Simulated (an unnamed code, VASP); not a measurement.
Two plane-wave programs on TaAs

The input INCAR:

```
SYSTEM = TaAs
ALGO = Normal
EDIFF = 1E-6
EDIFFG = -0.01
ENCUT = 600
GGA = PS
IBRION = 2
ISIF = 3
ISMEAR = -1
LASPH = .TRUE.
LCHARG = .FALSE.
LREAL = .FALSE.
LWAVE = .FALSE.
NELM = 60
NSW = 60
PREC = Accurate
SIGMA = 0.05
```

KPOINTS

```
k-points
0
G
  11 11 11
  0 0 0
```

File POSCAR:

```
TaAs
1.0
   -1.7218133622      1.7218133622      5.8679415361
    1.7218133622     -1.7218133622      5.8679415361
    1.7218133622      1.7218133622     -5.8679415361
Ta As
2 2
Direct
    0.4999673000      0.4999673000      0.0000000000
    0.2499673000      0.7499673000      0.5000000000
    0.0826321200      0.0826321200      0.0000000000
    0.8326321200      0.3326321200      0.5000000000
```

File input.yaml:

```yaml
crystal:
  lattice:
    - [-1.7218133622, 1.7218133622, 5.8679415361]
    - [1.7218133622, -1.7218133622, 5.8679415361]
    - [1.7218133622, 1.7218133622, -5.8679415361]
  atoms:
    - { symbol: Ta, position: [0.4999673, 0.4999673, 0.0] }
    - { symbol: Ta, position: [0.2499673, 0.7499673, 0.5] }
    - { symbol: As, position: [0.08263212, 0.08263212, 0.0] }
    - { symbol: As, position: [0.83263212, 0.33263212, 0.5] }
hamiltonian:
  xc: pbesol
  pseudopotentials: { kind: paw }
kpoints:
  mp_grid: { grid: [11, 11, 11] }
scf:
  occupations: { method: fermi_dirac, width: 0.05 }
output:
  forces: true
  stress: true
relax:
  f_tol: 0.01
  max_steps: 40
  cell: { stress_tol: 0.05 }
```

Alike in both runs: task relaxation of cell and atoms; functional PBEsol; k mesh 11 × 11 × 11; occupations fermi-dirac, width 0.05 eV; no spin polarisation.

```csv
,VASP,unnamed code
version,VASP 6.6.1,unnamed code
potentials or method,"VASP PAW PBE potentials, release 64 (Ta_pv, As)",unnamed-code PAW
plane-wave cutoff (eV),600,420
valence electrons in the cell,32,56
```

VASP gave:

- relaxed volume (Å³/atom): 17.09
- relaxed length of the cell vector where the two differ most in proportion (Å): 6.286

Question: What did the unnamed code give for the same quantities?

Answer: Relaxed volume (Å³/atom): 17.02; relaxed length of the cell vector where the two differ most in proportion (Å): 6.279.

VASP's potentials were made for PBE, not for PBEsol. VASP's potentials hold 32 valence electrons a cell and the unnamed code's 56, so a difference there can come from the potentials and not from the codes.

Spin-orbit coupling is off throughout. Noted on the unnamed code's run: the plane-wave basis is chosen anew once the cell has moved, so the energies of steps on either side of that aren't comparable.

Cost of the runs:

- unnamed code: 16 s of wall time on 2 threads of an AMD EPYC 9R45 (Zen 5), started by `dft run input.yaml --threads 2 --pin off --max-ram 5632MiB --backend cpu --events-out ev --progress --plain --runs-dir out`.

Each time is that of a single run on a shared host, so it is rough. The unnamed code's time covers its whole relaxation, of 5 steps. The unnamed code was a development build.
